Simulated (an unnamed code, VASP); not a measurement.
**One calculation of KRb2, two programs**

```
K Rb
1.0
     4.89583    0.00000    0.00000
    -2.44792    4.23992    0.00000
     0.00000    0.00000   12.51891
K Rb
1 2
Direct
  0.00000 0.00000 0.00000
  0.33333 0.66667 0.31547
  0.33333 0.66667 0.68453
```

Change from the starting cell: species swapped into the WSe2 type (P-6m2, No. 187).

Alike in both runs: functional PBE; k mesh 12 × 12 × 4; occupations gaussian, width 0.1 eV; no spin polarisation.

The unnamed code relaxed the structure, and its values are those at the end. VASP's run is a single point on that final structure, the one shown.

```csv
,VASP,unnamed code
version,VASP 6.6.1,unnamed code
potentials or method,"VASP PAW PBE potentials, release 64 (K_sv, Rb_sv)","scalar-relativistic, plane waves, PAW"
plane-wave cutoff (eV),520,420
valence electrons in the cell,27,27
```

|  | VASP | unnamed code | unnamed code less VASP |
| --- | --- | --- | --- |
| gap on the k mesh at the Fermi level (eV) | none | none | - |
| pressure (GPa) | 0.0 | 0.0 | 0.00 |

A gap of «none» marks a metal or a gap that the smearing closes.

How long it took:

- unnamed code: 9.5 min of wall time on 1 thread of an Intel Xeon Platinum 8175M (Skylake/Cascade Lake), started by `dft run input.yaml --threads 1 --pin off --max-ram 2560MiB --backend cpu --events-out ev --progress --plain --runs-dir out`.

Each run was timed once on a shared host, so it is rough. The unnamed code's time covers its whole relaxation, of 14 steps. The unnamed code was a development build. These times show the scale of the cost.
